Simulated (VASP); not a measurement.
Wanted: the native input for a VASP 6.6.1 run.

- Task: G0W0 quasiparticle levels
- Functional: PBE
- Potentials or basis: VASP PAW PBE potentials, release 64 (Ca_sv_GW, O_GW)
- Cutoff: 500 eV
- k mesh: 8 × 8 × 8
- Occupations: gaussian, width 0.01 eV
- Spin: no spin polarisation
- Dipole correction: no
- GW scheme: G0W0
- GW iterations: 1
- Cutoff of the response function: 150
- Frequency points: 96
- Empty bands: 36
- Further INCAR settings: ALGO = EVGW0; EDIFF = 1e-08; NBANDS = 44

Crystal: CaO.

```
Ca O
1.0
     0.00000    2.39755    2.39755
     2.39755    0.00000    2.39755
     2.39755    2.39755    0.00000
Ca O
1 1
Direct
  0.00000 0.00000 0.00000
  0.50000 0.50000 0.50000
```

One way to write it, as run:

POSCAR

```
CaO
1.0
    0.0000000000      2.3975473918      2.3975473918
    2.3975473918      0.0000000000      2.3975473918
    2.3975473918      2.3975473918      0.0000000000
Ca O
1 1
Direct
    0.0000000000      0.0000000000      0.0000000000
    0.5000000000      0.5000000000      0.5000000000
```

INCAR.step1

```
SYSTEM = CaO
PREC     = Accurate       ! precision mode
ENCUT    = 500            ! plane-wave cutoff, eV
EDIFF    = 1E-8           ! SCF threshold, eV
ISMEAR   = 0              ! smearing method
SIGMA    = 0.01           ! smearing width, eV
LREAL    = .FALSE.        ! projectors in reciprocal space
LASPH    = .TRUE.         ! aspherical terms in the spheres
NELM     = 60             ! most SCF steps
ALGO     = Normal         ! electronic algorithm
LWAVE    = .TRUE.         ! write WAVECAR
LCHARG   = .FALSE.        ! write CHGCAR
GGA      = PE             ! functional
```

INCAR.step2

```
SYSTEM = CaO
PREC     = Accurate       ! precision mode
ENCUT    = 500            ! plane-wave cutoff, eV
EDIFF    = 1E-8           ! SCF threshold, eV
ISMEAR   = 0              ! smearing method
SIGMA    = 0.01           ! smearing width, eV
LREAL    = .FALSE.        ! projectors in reciprocal space
LASPH    = .TRUE.         ! aspherical terms in the spheres
NELM     = 1              ! most SCF steps
ALGO     = Exact          ! electronic algorithm
LWAVE    = .TRUE.         ! write WAVECAR
LCHARG   = .FALSE.        ! write CHGCAR
GGA      = PE             ! functional
NBANDS   = 44             ! bands
LOPTICS  = .TRUE.         ! frequency-dependent dielectric function
ISTART   = 1
```

INCAR.step3

```
SYSTEM = CaO
PREC     = Accurate       ! precision mode
ENCUT    = 500            ! plane-wave cutoff, eV
EDIFF    = 1E-8           ! SCF threshold, eV
ISMEAR   = 0              ! smearing method
SIGMA    = 0.01           ! smearing width, eV
LREAL    = .FALSE.        ! projectors in reciprocal space
LASPH    = .TRUE.         ! aspherical terms in the spheres
ALGO     = EVGW0          ! electronic algorithm
LWAVE    = .FALSE.        ! write WAVECAR
LCHARG   = .FALSE.        ! write CHGCAR
GGA      = PE             ! functional
NELMGW   = 1            
NBANDS   = 44             ! bands
ENCUTGW  = 150.0          ! cutoff of the response function
NOMEGA   = 96             ! frequency points
PRECFOCK = Fast         
ISTART   = 1            
NBANDSGW = 16           
OMEGAMAX = 30
```

KPOINTS

```
regular mesh
0
G
  8 8 8
  0 0 0
```

Potentials or basis: VASP PAW PBE potentials, release 64 (Ca_sv_GW, O_GW).

The run is started by

```console
$ cat potpaw_PBE.64/Ca_sv_GW/POTCAR potpaw_PBE.64/O_GW/POTCAR > POTCAR
$ cp INCAR.step1 INCAR
$ mpirun -np 1 vasp_std > vasp.out
$ cp INCAR.step2 INCAR
$ mpirun -np 1 vasp_std > vasp.out
$ cp INCAR.step3 INCAR
$ mpirun -np 1 vasp_std > vasp.out
```

Results of the run:

The quasiparticle gap is 5.80 eV and the least direct quasiparticle gap is 6.24 eV. The band gap of the starting levels on the mesh is 3.66 eV. The least direct gap of the starting levels on the mesh is 4.03 eV.

Caveat: bands, screening cutoff and mesh are small and nothing is extrapolated, so the quasiparticle values aren't converged.

Run time: 29 min on 1 thread of Intel Xeon 8259CL, on a shared host, peak memory 0.7 GiB.
